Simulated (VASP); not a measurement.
# In (P6/mmm) in VASP: further runs, part 2 of 3

VASP 6.6.1. The steps go on from the part before.

### 3 Single point, r2SCAN (27.83 Å³/atom)

This run uses another cell than the first one, of 27.83 Å³/atom.

The input, POSCAR:

```
In
1.0
    5.3816110357      0.0000000000      0.0000000000
   -2.6908055179      4.6606118702      0.0000000000
    0.0000000000      0.0000000000      3.3289763301
In
3
Direct
    1.0000000000      1.0000000000      0.0000000000
    0.3333333333      0.6666666667      0.5000000000
    0.6666666667      0.3333333333      0.5000000000
```

The input, INCAR.step1:

```
PREC     = Accurate       # precision mode
ENCUT    = 520            # plane-wave cutoff, eV
ISMEAR   = -1             # smearing method
SIGMA    = 0.1            # smearing width, eV
LREAL    = F              # projectors in reciprocal space
LASPH    = T              # aspherical terms in the spheres
NELM     = 100            # most SCF steps
NBANDS   = 26             # bands
GGA      = PE             # functional
ALGO     = Normal         # electronic algorithm
EDIFF    = 1E-4           # SCF threshold, eV
LWAVE    = T              # write WAVECAR
LCHARG   = F              # write CHGCAR
```

The input, INCAR.step2:

```
PREC     = Accurate       # precision mode
ENCUT    = 520            # plane-wave cutoff, eV
EDIFF    = 1E-6           # SCF threshold, eV
ISMEAR   = -1             # smearing method
SIGMA    = 0.1            # smearing width, eV
LREAL    = F              # projectors in reciprocal space
LASPH    = T              # aspherical terms in the spheres
NELM     = 100            # most SCF steps
ALGO     = Normal         # electronic algorithm
ISIF     = 2              # what is computed and relaxed
LWAVE    = F              # write WAVECAR
LCHARG   = F              # write CHGCAR
METAGGA  = R2SCAN         # meta-GGA
LMIXTAU  = T            
NBANDS   = 26             # bands
ISTART   = 1
```

The input, KPOINTS:

```
Automatic mesh
0
Gamma
  8 8 11
```

Potentials or basis: VASP PAW PBE potentials, release 64 (In_d).

Started as:

```
$ cat potpaw_PBE.64/In_d/POTCAR > POTCAR
$ cp INCAR.step1 INCAR
$ mpirun -np 1 vasp_std > vasp.out
$ cp INCAR.step2 INCAR
$ mpirun -np 1 vasp_std > vasp.out
```

OUTCAR:

```text
PREC = Accurate
   ENCUT = 520
   EDIFF = 1E-6
   ISMEAR = -1
   LREAL = F
   LASPH = T
   NELM = 100
   ISIF = 2
   METAGGA = R2SCAN
   ISTART = 1

 ion  position               nearest neighbor table
   1  0.000  0.000  0.000-   2 3.52   3 3.52   2 3.52   3 3.52   3 3.52   3 3.52   2 3.52   2 3.52
                             3 3.52   3 3.52   2 3.52   2 3.52
   2  0.333  0.667  0.500-   3 3.11   3 3.11   3 3.11   1 3.52   1 3.52   1 3.52   1 3.52   1 3.52
                             1 3.52
   3  0.667  0.333  0.500-   2 3.11   2 3.11   2 3.11   1 3.52   1 3.52   1 3.52   1 3.52   1 3.52
                             1 3.52

  LATTYP: Found a hexagonal cell.
 ALAT       =     5.3816110357
 C/A-ratio  =     0.6185836003

  Lattice vectors:

 A1 = (   5.3816110357,   0.0000000000,   0.0000000000)
 A2 = (  -2.6908055179,   4.6606118702,   0.0000000000)
 A3 = (   0.0000000000,   0.0000000000,   3.3289763301)

Analysis of symmetry for initial positions (statically):
=====================================================================
 Subroutine PRICEL returns:
 Original cell was already a primitive cell.

 Routine SETGRP: Setting up the symmetry group for a
 hexagonal supercell.

 Subroutine GETGRP returns: Found 24 space group operations
 (whereof 24 operations were pure point group operations)
 out of a pool of 24 trial point group operations.

The static configuration has the point symmetry D_6h.

Analysis of symmetry for dynamics (positions and initial velocities):
=====================================================================
 Subroutine PRICEL returns:
 Original cell was already a primitive cell.

 Routine SETGRP: Setting up the symmetry group for a
 hexagonal supercell.

 Subroutine GETGRP returns: Found 24 space group operations
 (whereof 24 operations were pure point group operations)
 out of a pool of 24 trial point group operations.

The dynamic configuration has the point symmetry D_6h.

 Subroutine INISYM returns: Found 24 space group operations
 (whereof 24 operations are pure point group operations),
 and found     1 'primitive' translations

----------------------------------------------------------------------------------------

                                     Primitive cell

  volume of cell :      83.4961

  direct lattice vectors                    reciprocal lattice vectors
     5.381611036  0.000000000  0.000000000     0.185817963  0.107282051  0.000000000
    -2.690805518  4.660611870  0.000000000     0.000000000  0.214564102  0.000000000
     0.000000000  0.000000000  3.328976330     0.000000000  0.000000000  0.300392644

  length of vectors
     5.381611036  5.381611036  3.328976330     0.214564102  0.214564102  0.300392644

  position of ions in fractional coordinates (direct lattice)
     0.000000000  0.000000000  0.000000000
     0.333333333  0.666666667  0.500000000
     0.666666667  0.333333333  0.500000000

  ion indices of the primitive-cell ions
   primitive index   ion index
                 1           1
                 2           2
                 3           3

----------------------------------------------------------------------------------------

 KPOINTS: Automatic mesh

Automatic generation of k-mesh.
 Grid dimensions read from file:
 generate k-points for:    8    8   11

 Generating k-lattice:

  Cartesian coordinates                     Fractional coordinates (reciprocal lattice)
     0.023227245  0.013410256  0.000000000     0.125000000 -0.000000000  0.000000000
     0.000000000  0.026820513  0.000000000     0.000000000  0.125000000  0.000000000
     0.000000000  0.000000000  0.027308422     0.000000000  0.000000000  0.090909091

  Length of vectors
     0.026820513  0.026820513  0.027308422

  Shift w.r.t. Gamma in fractional coordinates (k-lattice)
     0.000000000  0.000000000  0.000000000

 Subroutine IBZKPT returns following result:
 ===========================================

 Found     60 irreducible k-points:

 Following reciprocal coordinates:
            Coordinates               Weight
  0.000000  0.000000  0.000000      1.000000
  0.125000  0.000000  0.000000      6.000000
  0.250000  0.000000  0.000000      6.000000
  0.375000  0.000000  0.000000      6.000000
  0.500000  0.000000  0.000000      3.000000
  0.125000  0.125000  0.000000      6.000000
[... 16 lines left out ...]
  0.250000  0.000000  0.181818     12.000000
  0.375000  0.000000  0.181818     12.000000
 [... further k-points ...]
   k-points           NKPTS =     60   k-points in BZ     NKDIM =     60   number of bands    NBANDS=     26
   number of dos      NEDOS =    301   number of ions     NIONS =      3
   total plane-waves  NPLWV =  44800
   dimension x,y,z NGX =    40 NGY =   40 NGZ =   28
   dimension x,y,z NGXF=    80 NGYF=   80 NGZF=   56
   ions per type =               3
   NGX,Y,Z   is equivalent  to a cutoff of  12.36, 12.36, 13.98 a.u.
   NGXF,Y,Z  is equivalent  to a cutoff of  24.71, 24.71, 27.97 a.u.
 SYSTEM =  unknown system
   PREC   = accura    normal or accurate (medium, high low for compatibility)
   ISTART =      1    job   : 0-new  1-cont  2-samecut
   ICHARG =      0    charge: 1-file 2-atom 10-const
   ISPIN  =      1    spin polarized calculation?
   LNONCOLLINEAR =      F non collinear calculations
   LSORBIT =      F    spin-orbit coupling
   LASPH  =      T    aspherical Exc in radial PAW
   ENCUT  =  520.0 eV  38.22 Ry    6.18 a.u.  10.01 10.01  6.19*2*pi/ulx,y,z
   NELM   =    100;   NELMIN=  2; NELMDL=  0     # of ELM steps
   EDIFF  = 0.1E-05   stopping-criterion for ELM
   LREAL  =      F    real-space projection
   EDIFFG = 0.1E-04   stopping-criterion for IOM
   NSW    =      0    number of steps for IOM
   IBRION =     -1    ionic relax: 0-MD 1-quasi-New 2-CG
   NFREE  =      0    steps in history (QN), initial steepest desc. (CG)
   ISIF   =      2    stress and relaxation
   ISYM   =      2    0-nonsym 1-usesym 2-fastsym
   POTIM  = 0.5000    time-step for ionic-motion
   TEBEG  =    0.0;   TEEND  =   0.0 temperature during run
   PSTRESS=    0.0 pullay stress
   NELECT =      39.0000    total number of electrons
   NUPDOWN=      -1.0000    fix difference up-down
   EMIN   =  10.00;   EMAX   =-10.00  energy-range for DOS
   EFERMI =   0.00;   METHOD = LEGACY
   ISMEAR =    -1;   SIGMA  =   0.10  broadening in eV -4-tet -1-fermi 0-gaus
   EFERMI_NEDOS =   21; number of points for ismear=-14 and -15
   IALGO  =     38    algorithm
   IMIX   =      4    mixing-type and parameters
     AMIX     =   0.40;   BMIX     =  1.00
     AMIX_MAG =   1.60;   BMIX_MAG =  1.00
  volume/ion in A,a.u.               =      27.83       187.82
  Fermi-wavevector in a.u.,A,eV,Ry     =   1.270207  2.400343 21.951979  1.613425
  Thomas-Fermi vector in A             =   2.403206
   LORBIT       =      0    0 simple, 1 ext, 2 COOP (PROOUT), +10 PAW based schemes
   METAGGA = R2SCAN    functional components
   LHFCALC =     F    Hartree Fock is set to
   AEXX    =    0.0000 exact exchange contribution
   IVDW    =     0    specifies the selected vdW correction
   LEPSILON=     F    determine dielectric tensor
   LRPA    =     F    only Hartree local field effects (RPA)
 non-spin polarized calculation
  energy-cutoff  :      520.00
  volume of cell :       83.50
 maximum number of plane-waves:      2275
   NGX = 21   NGY = 21   NGZ = 13

 number of electron      39.0000007 magnetization

 Free energy of the ion-electron system (eV)
  ---------------------------------------------------
  ext. energy  EPLUGINS =         0.00000000
  ---------------------------------------------------
  free energy    TOTEN  =       -67.62613260 eV

  energy without entropy =      -67.56418421  energy(sigma->0) =      -67.59515841

 E-fermi :   6.8564     XC(G=0): -10.7306

 val. band max:        6.8493449903   @ k =   0.1250   0.0000   0.3636
 cond. band min:       6.8807814797   @ k =   0.2500   0.0000   0.4545
 fundamental gap:      0.0314364895
 Fermi energy:         6.8564458543

 k-point     1 :       0.0000    0.0000    0.0000
  band No.  band energies     occupation
      1      -8.5983      2.00000
      2      -8.4094      2.00000
      3      -8.3737      2.00000
      4      -8.3736      2.00000
      5      -8.3538      2.00000
      6      -8.2786      2.00000
[... 18 lines left out ...]
     25      17.7173      0.00000
     26      17.7743      0.00000
[... 644 lines left out ...]
      4      -8.3684      2.00000
      5      -8.3683      2.00000
      6      -8.3125      2.00000
[... 18 lines left out ...]
     25      13.1608      0.00000
     26      13.2104      0.00000

 [... further k-points ...]

------------------------ aborting loop because EDIFF is reached ----------------------------------------

  FORCE on cell =-STRESS in cart. coord.  units (eV):
  Direction    XX          YY          ZZ          XY          YZ          ZX
  --------------------------------------------------------------------------------------
  -------------------------------------------------------------------------------------
  Total       -0.6938380     -0.6938380     -0.6893685      0.0000000      0.0000000      0.0000000
  in kB      -13.3138214    -13.3138214    -13.2280571      0.0000000      0.0000000      0.0000000
  external PRESSURE =     -13.2852333 kB  Pullay stress =       0.0000000 kB

 VOLUME and BASIS-vectors are now :
 -----------------------------------------------------------------------------
  energy-cutoff  :      520.00
  volume of cell :       83.50
      direct lattice vectors                 reciprocal lattice vectors
     5.381611036  0.000000000  0.000000000     0.185817963  0.107282051  0.000000000
    -2.690805518  4.660611870  0.000000000     0.000000000  0.214564102  0.000000000
     0.000000000  0.000000000  3.328976330     0.000000000  0.000000000  0.300392644

 POSITION                                       TOTAL-FORCE (eV/Angst)
 -----------------------------------------------------------------------------------
      0.00000      0.00000      0.00000        -0.000000      0.000000      0.000000
     -0.00000      3.10707      1.66449         0.000000     -0.000000      0.000000
      2.69081      1.55354      1.66449        -0.000000      0.000000     -0.000000
 -----------------------------------------------------------------------------------
    total drift:                               -0.000000      0.000000      0.000000

  FREE ENERGIE OF THE ION-ELECTRON SYSTEM (eV)
  ---------------------------------------------------
  free  energy   TOTEN  =       -67.6261326050 eV

  energy  without entropy=      -67.5641842131  energy(sigma->0) =      -67.59515841
```

It took 11 min on 1 thread of Oxide Virtual Turin-like, shared host; peak memory 0.24 GiB.

What came out:

- Free energy: -67.6261 eV
- Pressure: -1.3 GPa
- Band gap on the k mesh: zero (an odd number of electrons rules out a gap without spin polarisation)

Caveat: the PAW data sets were made with another functional, which shifts forces and pressure a little; spin-orbit coupling is left out, which moves the levels of the heavy elements.

### 4 Single point, r2SCAN (28.90 Å³/atom)

This run uses another cell than the first one, of 28.90 Å³/atom.

The input, POSCAR:

```
In
1.0
    5.4497399269      0.0000000000      0.0000000000
   -2.7248699635      4.7196132207      0.0000000000
    0.0000000000      0.0000000000      3.3711197449
In
3
Direct
    1.0000000000      1.0000000000      0.0000000000
    0.3333333333      0.6666666667      0.5000000000
    0.6666666667      0.3333333333      0.5000000000
```

The input, INCAR.step1:

```
PREC = Accurate
ENCUT = 520
ISMEAR = -1
SIGMA = 0.1
LREAL = F
LASPH = T
NELM = 80
NBANDS = 26
GGA = PE
ALGO = Normal
EDIFF = 1E-4
LWAVE = T
LCHARG = F
```

The input, INCAR.step2:

```
PREC = Accurate
ENCUT = 520
EDIFF = 1E-6
ISMEAR = -1
SIGMA = 0.1
LREAL = F
LASPH = T
NELM = 80
ALGO = Normal
ISIF = 2
LWAVE = F
LCHARG = T
METAGGA = R2SCAN
LMIXTAU = T
LELF = T
LVHAR = T
NBANDS = 26
ISTART = 1
```

The input, KPOINTS:

```
regular mesh
0
Gamma
  8 8 11
```

Started as:

```
$ cat potpaw_PBE.64/In_d/POTCAR > POTCAR
$ cp INCAR.step1 INCAR
$ mpirun -np 1 vasp_std > vasp.out
$ cp INCAR.step2 INCAR
$ mpirun -np 1 vasp_std > vasp.out
```

Wall time 17 min (1 thread of Oxide Virtual Turin-like, shared host); peak memory 0.24 GiB.

It converged, with:

* Free energy: -67.5894 eV
* Pressure: -2.4 GPa
* Band gap on the k mesh: zero (an odd number of electrons rules out a gap without spin polarisation)

Levels at points of the mesh, in eV from the Fermi level:
| k point | band 16 | band 17 | band 18 | band 19 | band 20 | band 21 | band 22 | band 23 |
| --- | --- | --- | --- | --- | --- | --- | --- | --- |
| (0.00, 0.00, 0.00) | -9.41 | -2.97 | -2.70 | -0.97 | -0.97 | -0.81 | -0.81 | 4.56 |
| (0.50, 0.00, 0.00) | -7.50 | -7.47 | -4.05 | -3.03 | 3.41 | 3.57 | 4.70 | 4.91 |

Caveat: the PAW data sets were made with another functional, which shifts forces and pressure a little; spin-orbit coupling is left out, which moves the levels of the heavy elements.

(Continued in part 3 of 3.)

The gap in the log of VASP goes by the Fermi energy; the results here count the filled bands.